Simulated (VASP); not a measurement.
# CaSe (Pm-3m) in VASP: notebook

Aim: see how the results for CaSe move with the level of theory and the settings. Levels: PBEsol, PBE. Tasks: single point.

Everything below comes from runs of VASP 6.6.1. Logs are shortened: lines on timing, memory, paths and dates and some standing lists are left out, and cuts for length are marked.

**1. The cell of the first run**

Symmetry: Pm-3m, No. 221, cubic system. The conventional cell has a = 3.635 Å, b = 3.635 Å, c = 3.635 Å, α = 90.00°, β = 90.00°, γ = 90.00°. Ca (site symmetry m-3m) has 8 Se at 3.15 Å and 6 Ca at 3.63 Å within 4.1 Å. Se (site symmetry m-3m) has 8 Ca at 3.15 Å and 6 Se at 3.63 Å within 4.1 Å.

**2. Single point, PBEsol**

File INCAR:

```
PREC = Accurate
ENCUT = 500
EDIFF = 1E-6
ISMEAR = 0
SIGMA = 0.01
LREAL = False
LASPH = True
NELM = 120
ALGO = Normal
ISIF = 2
LWAVE = False
LCHARG = False
GGA = PS
NBANDS = 15
GGA_COMPAT = False
```

File KPOINTS:

```
regular mesh
0
Gamma
  2 2 2
```

File POSCAR:

```
CaSe
1.0
    3.6347849234      0.0000000000      0.0000000000
    0.0000000000      3.6347849234      0.0000000000
    0.0000000000      0.0000000000      3.6347849234
Ca Se
1 1
Direct
    0.0000000000      0.0000000000      0.0000000000
    0.5000000000      0.5000000000      0.5000000000
```

Potentials or basis: VASP PAW PBE potentials, release 64 (Ca_sv, Se).

Run with:

```console
$ cat potpaw_PBE.64/Ca_sv/POTCAR potpaw_PBE.64/Se/POTCAR > POTCAR
$ mpirun -np 1 vasp_std > vasp.out
```

OUTCAR:

```text
PREC = Accurate
   ENCUT = 500
   EDIFF = 1E-6
   ISMEAR = 0
   LREAL = False
   LASPH = True
   NELM = 120
   ISIF = 2
   GGA = PS

 ion  position               nearest neighbor table
   1  0.000  0.000  0.000-
   2  0.500  0.500  0.500-

  LATTYP: Found a simple cubic cell.
 ALAT       =     3.6347849234

  Lattice vectors:

 A1 = (   3.6347849234,   0.0000000000,   0.0000000000)
 A2 = (   0.0000000000,   3.6347849234,   0.0000000000)
 A3 = (   0.0000000000,   0.0000000000,   3.6347849234)

Analysis of symmetry for initial positions (statically):
=====================================================================
 Subroutine PRICEL returns:
 Original cell was already a primitive cell.

 Routine SETGRP: Setting up the symmetry group for a
 simple cubic supercell.

 Subroutine GETGRP returns: Found 48 space group operations
 (whereof 48 operations were pure point group operations)
 out of a pool of 48 trial point group operations.

The static configuration has the point symmetry O_h .

Analysis of symmetry for dynamics (positions and initial velocities):
=====================================================================
 Subroutine PRICEL returns:
 Original cell was already a primitive cell.

 Routine SETGRP: Setting up the symmetry group for a
 simple cubic supercell.

 Subroutine GETGRP returns: Found 48 space group operations
 (whereof 48 operations were pure point group operations)
 out of a pool of 48 trial point group operations.

The dynamic configuration has the point symmetry O_h .

 Subroutine INISYM returns: Found 48 space group operations
 (whereof 48 operations are pure point group operations),
 and found     1 'primitive' translations

----------------------------------------------------------------------------------------

                                     Primitive cell

  volume of cell :      48.0215

  direct lattice vectors                    reciprocal lattice vectors
     3.634784923  0.000000000  0.000000000     0.275119442  0.000000000  0.000000000
     0.000000000  3.634784923  0.000000000     0.000000000  0.275119442  0.000000000
     0.000000000  0.000000000  3.634784923     0.000000000  0.000000000  0.275119442

  length of vectors
     3.634784923  3.634784923  3.634784923     0.275119442  0.275119442  0.275119442

  position of ions in fractional coordinates (direct lattice)
     0.000000000  0.000000000  0.000000000
     0.500000000  0.500000000  0.500000000

  ion indices of the primitive-cell ions
   primitive index   ion index
                 1           1
                 2           2

----------------------------------------------------------------------------------------

 KPOINTS: regular mesh

Automatic generation of k-mesh.
 Grid dimensions read from file:
 generate k-points for:    2    2    2

 Generating k-lattice:

  Cartesian coordinates                     Fractional coordinates (reciprocal lattice)
     0.137559721  0.000000000  0.000000000     0.500000000  0.000000000  0.000000000
     0.000000000  0.137559721  0.000000000     0.000000000  0.500000000  0.000000000
     0.000000000  0.000000000  0.137559721     0.000000000  0.000000000  0.500000000

  Length of vectors
     0.137559721  0.137559721  0.137559721

  Shift w.r.t. Gamma in fractional coordinates (k-lattice)
     0.000000000  0.000000000  0.000000000

 Subroutine IBZKPT returns following result:
 ===========================================

 Found      4 irreducible k-points:

 Following reciprocal coordinates:
            Coordinates               Weight
  0.000000  0.000000  0.000000      1.000000
  0.500000  0.000000  0.000000      3.000000
  0.500000  0.500000  0.000000      3.000000
  0.500000  0.500000  0.500000      1.000000
   k-points           NKPTS =      4   k-points in BZ     NKDIM =      4   number of bands    NBANDS=     15
   number of dos      NEDOS =    301   number of ions     NIONS =      2
   total plane-waves  NPLWV =  21952
   dimension x,y,z NGX =    28 NGY =   28 NGZ =   28
   dimension x,y,z NGXF=    56 NGYF=   56 NGZF=   56
   ions per type =               1   1
   NGX,Y,Z   is equivalent  to a cutoff of  12.81, 12.81, 12.81 a.u.
   NGXF,Y,Z  is equivalent  to a cutoff of  25.61, 25.61, 25.61 a.u.
 SYSTEM =  unknown system
   PREC   = accura    normal or accurate (medium, high low for compatibility)
   ISTART =      0    job   : 0-new  1-cont  2-samecut
   ICHARG =      2    charge: 1-file 2-atom 10-const
   ISPIN  =      1    spin polarized calculation?
   LNONCOLLINEAR =      F non collinear calculations
   LSORBIT =      F    spin-orbit coupling
   LASPH  =      T    aspherical Exc in radial PAW
   ENCUT  =  500.0 eV  36.75 Ry    6.06 a.u.   6.63  6.63  6.63*2*pi/ulx,y,z
   NELM   =    120;   NELMIN=  2; NELMDL= -5     # of ELM steps
   EDIFF  = 0.1E-05   stopping-criterion for ELM
   LREAL  =      F    real-space projection
   EDIFFG = 0.1E-04   stopping-criterion for IOM
   NSW    =      0    number of steps for IOM
   IBRION =     -1    ionic relax: 0-MD 1-quasi-New 2-CG
   NFREE  =      0    steps in history (QN), initial steepest desc. (CG)
   ISIF   =      2    stress and relaxation
   ISYM   =      2    0-nonsym 1-usesym 2-fastsym
   POTIM  = 0.5000    time-step for ionic-motion
   TEBEG  =    0.0;   TEEND  =   0.0 temperature during run
   PSTRESS=    0.0 pullay stress
   NELECT =      16.0000    total number of electrons
   NUPDOWN=      -1.0000    fix difference up-down
   EMIN   =  10.00;   EMAX   =-10.00  energy-range for DOS
   EFERMI =   0.00;   METHOD = LEGACY
   ISMEAR =     0;   SIGMA  =   0.01  broadening in eV -4-tet -1-fermi 0-gaus
   EFERMI_NEDOS =   21; number of points for ismear=-14 and -15
   IALGO  =     38    algorithm
   IMIX   =      4    mixing-type and parameters
     AMIX     =   0.40;   BMIX     =  1.00
     AMIX_MAG =   1.60;   BMIX_MAG =  1.00
  volume/ion in A,a.u.               =      24.01       162.03
  Fermi-wavevector in a.u.,A,eV,Ry     =   1.134931  2.144709 17.525233  1.288068
  Thomas-Fermi vector in A             =   2.271635
   LORBIT       =      0    0 simple, 1 ext, 2 COOP (PROOUT), +10 PAW based schemes
   GGA     = PS    functional components
   LHFCALC =     F    Hartree Fock is set to
   AEXX    =    0.0000 exact exchange contribution
   IVDW    =     0    specifies the selected vdW correction
   LEPSILON=     F    determine dielectric tensor
   LRPA    =     F    only Hartree local field effects (RPA)
 non-spin polarized calculation
 Gauss-broadening in eV      SIGMA  =   0.01
  energy-cutoff  :      500.00
  volume of cell :       48.02
 maximum number of plane-waves:      1228
 NGX is ok and might be reduce to    28
   NGX = 13   NGY = 13   NGZ = 13

 number of electron      16.0000007 magnetization

 Free energy of the ion-electron system (eV)
  ---------------------------------------------------
  ext. energy  EPLUGINS =         0.00000000
  ---------------------------------------------------
  free energy    TOTEN  =        -8.03024323 eV

  energy without entropy =       -8.03024323  energy(sigma->0) =       -8.03024323

 E-fermi :   4.6213     XC(G=0):  -9.6486

 val. band max:        4.5025737117   @ k =   0.5000   0.5000   0.0000
 cond. band min:       4.8305508552   @ k =   0.5000   0.5000   0.0000
 fundamental gap:      0.3279771435
 Fermi energy:         4.6213356148

 k-point     1 :       0.0000    0.0000    0.0000
  band No.  band energies     occupation
      1     -37.0943      2.00000
      2     -18.1098      2.00000
      3     -18.1098      2.00000
      4     -18.1098      2.00000
      5      -8.5423      2.00000
      6       3.5835      2.00000
      7       3.5835      2.00000
      8       3.5835      2.00000
      9       5.1563      0.00000
     10       5.1563      0.00000
     11       6.2522      0.00000
     12       8.4355      0.00000
     13       8.4355      0.00000
     14       8.4355      0.00000
     15      13.3326      0.00000

 k-point     2 :       0.5000    0.0000    0.0000
  band No.  band energies     occupation
      1     -37.0813      2.00000
      2     -18.2947      2.00000
      3     -18.0923      2.00000
      4     -18.0923      2.00000
      5      -7.7631      2.00000
      6      -0.6323      2.00000
      7       3.3479      2.00000
      8       3.3479      2.00000
      9       6.0539      0.00000
     10       8.6776      0.00000
     11       8.8029      0.00000
     12       8.9053      0.00000
     13       9.4589      0.00000
     14       9.4589      0.00000
     15      10.6731      0.00000

 k-point     3 :       0.5000    0.5000    0.0000
  band No.  band energies     occupation
      1     -37.0688      2.00000
      2     -18.2553      2.00000
      3     -18.2553      2.00000
      4     -18.0776      2.00000
      5      -7.4436      2.00000
      6       0.7977      2.00000
      7       0.7977      2.00000
      8       4.5026      2.00000
      9       4.8306      0.00000
     10       7.0473      0.00000
     11       7.2379      0.00000
     12       7.2379      0.00000
     13       9.4117      0.00000
     14      10.2742      0.00000
     15      13.3122      0.00000

 k-point     4 :       0.5000    0.5000    0.5000
  band No.  band energies     occupation
      1     -37.0568      2.00000
      2     -18.2287      2.00000
      3     -18.2287      2.00000
      4     -18.2287      2.00000
      5      -6.8455      2.00000
      6       0.6344      2.00000
      7       0.6344      2.00000
      8       0.6344      2.00000
      9       7.9665      0.00000
     10       7.9665      0.00000
     11       7.9665      0.00000
     12       9.4823      0.00000
     13       9.4823      0.00000
     14       9.9445      0.00000
     15       9.9445      0.00000

------------------------ aborting loop because EDIFF is reached ----------------------------------------

  FORCE on cell =-STRESS in cart. coord.  units (eV):
  Direction    XX          YY          ZZ          XY          YZ          ZX
  --------------------------------------------------------------------------------------
  -------------------------------------------------------------------------------------
  Total        1.1071705      1.1071705      1.1071705     -0.0000000      0.0000000     -0.0000000
  in kB       36.9393224     36.9393224     36.9393224     -0.0000000      0.0000000     -0.0000000
  external PRESSURE =      36.9393224 kB  Pullay stress =       0.0000000 kB

 VOLUME and BASIS-vectors are now :
 -----------------------------------------------------------------------------
  energy-cutoff  :      500.00
  volume of cell :       48.02
      direct lattice vectors                 reciprocal lattice vectors
     3.634784923  0.000000000  0.000000000     0.275119442  0.000000000  0.000000000
     0.000000000  3.634784923  0.000000000     0.000000000  0.275119442  0.000000000
     0.000000000  0.000000000  3.634784923     0.000000000  0.000000000  0.275119442

 POSITION                                       TOTAL-FORCE (eV/Angst)
 -----------------------------------------------------------------------------------
      0.00000      0.00000      0.00000         0.000000      0.000000      0.000000
      1.81739      1.81739      1.81739         0.000000      0.000000      0.000000
 -----------------------------------------------------------------------------------
    total drift:                               -0.000000      0.000000      0.000000

  FREE ENERGIE OF THE ION-ELECTRON SYSTEM (eV)
  ---------------------------------------------------
  free  energy   TOTEN  =        -8.0302432269 eV

  energy  without entropy=       -8.0302432269  energy(sigma->0) =       -8.03024323
```

Run time: 5.4 s. Hardware: 1 thread of AMD EPYC 7R43 (Zen 3), shared host; peak memory 0.12 GiB.

Results:

* Free energy: -8.0302 eV
* Pressure: 3.7 GPa
* Band gap on the k mesh: 0.33 eV

Caveat: the k points lie up to 0.86 Å⁻¹ apart; the PAW data sets were made with another functional, which shifts forces and pressure a little. A k mesh can miss the band edges.

**3. Single point, PBE**

File INCAR:

```
  PREC = Accurate
  ENCUT = 500
  EDIFF = 1E-6
  ISMEAR = 0
  SIGMA = 0.01
  LREAL = F
  LASPH = T
  NELM = 120
  ALGO = Normal
  ISIF = 2
  LWAVE = F
  LCHARG = T
  GGA = PE
  LELF = T
  LVHAR = T
  NBANDS = 15
  GGA_COMPAT = F
```

File KPOINTS:

```
Automatic mesh
0
Gamma
  4 4 4
```

POSCAR is that of step 2.

Potentials or basis: VASP PAW PBE potentials, release 64 (Ca_sv, Se).

Run with:

```console
$ cat potpaw_PBE.64/Ca_sv/POTCAR potpaw_PBE.64/Se/POTCAR > POTCAR
$ mpirun -np 1 vasp_std > vasp.out
```

It took 9 s on 1 thread of AMD EPYC 7R43 (Zen 3), shared host; peak memory 0.12 GiB.

It converged, with:

* Free energy: -8.7286 eV
* Pressure: 1.2 GPa
* Band gap on the k mesh: 0.73 eV

Levels at points of the mesh, in eV from the valence-band top:
```
           k point  band 6  band 7  band 8  band 9  band 10  band 11
(0.00, 0.00, 0.00)   -0.87   -0.87   -0.87    1.05     1.05     2.07
(0.50, 0.00, 0.00)   -4.93   -1.06   -1.06    1.97     4.58     4.62
(0.50, 0.50, 0.00)   -3.57   -3.57    0.00    0.73     2.90     3.13
(0.50, 0.50, 0.50)   -3.71   -3.71   -3.71    3.83     3.83     3.83
```

Caveat: the k points lie up to 0.43 Å⁻¹ apart. A k mesh can miss the band edges.
